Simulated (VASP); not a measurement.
Input of a VASP 6.6.1 run:

The input INCAR:

```
SYSTEM = SiIrO
PREC = Accurate
ENCUT = 520
EDIFF = 1E-6
ISMEAR = 0
SIGMA = 0.1
LREAL = .FALSE.
LASPH = .TRUE.
NELM = 60
ALGO = Normal
ISIF = 2
LWAVE = .FALSE.
LCHARG = .TRUE.
GGA = PE
LELF = .TRUE.
LVHAR = .TRUE.
NBANDS = 16
```

The input KPOINTS:

```
Automatic mesh
0
G
  6 4 4
  0 0 0
```

POSCAR

```
SiIrO
1.0
    2.6440184630      0.0000000000     -0.2533942610
    0.0000000000      3.3949855488      0.0000000000
   -0.8817215006      0.0000000000      4.7687463197
Si Ir O
1 1 1
Direct
    0.4836568954      0.5000000000      0.3005028538
    0.6476113514      0.0000000000      0.6276196730
    0.8687317533      0.5000000000      0.0718774733
```

Potentials or basis: VASP PAW PBE potentials, release 64 (Si, Ir, O).

Command:

```console
$ cat potpaw_PBE.64/Si/POTCAR potpaw_PBE.64/Ir/POTCAR potpaw_PBE.64/O/POTCAR > POTCAR
$ mpirun -np 1 vasp_std > vasp.out
```

(1) Estimate the largest force.

(2) Estimate the pressure.

## Answers

(1) 0.055 eV/Å.

(2) 0.4 GPa.

Caveat: the k points lie up to 0.46 Å⁻¹ apart; an odd number of electrons without spin polarisation forces a metal; a magnetic or distorted state may lie lower.

Time and hardware: the PBE single point behind this (3 atoms in its input) took 44 s of wall time on one MPI rank of Intel Xeon Platinum 8375C (Ice Lake). The host was shared, so the time is rough.
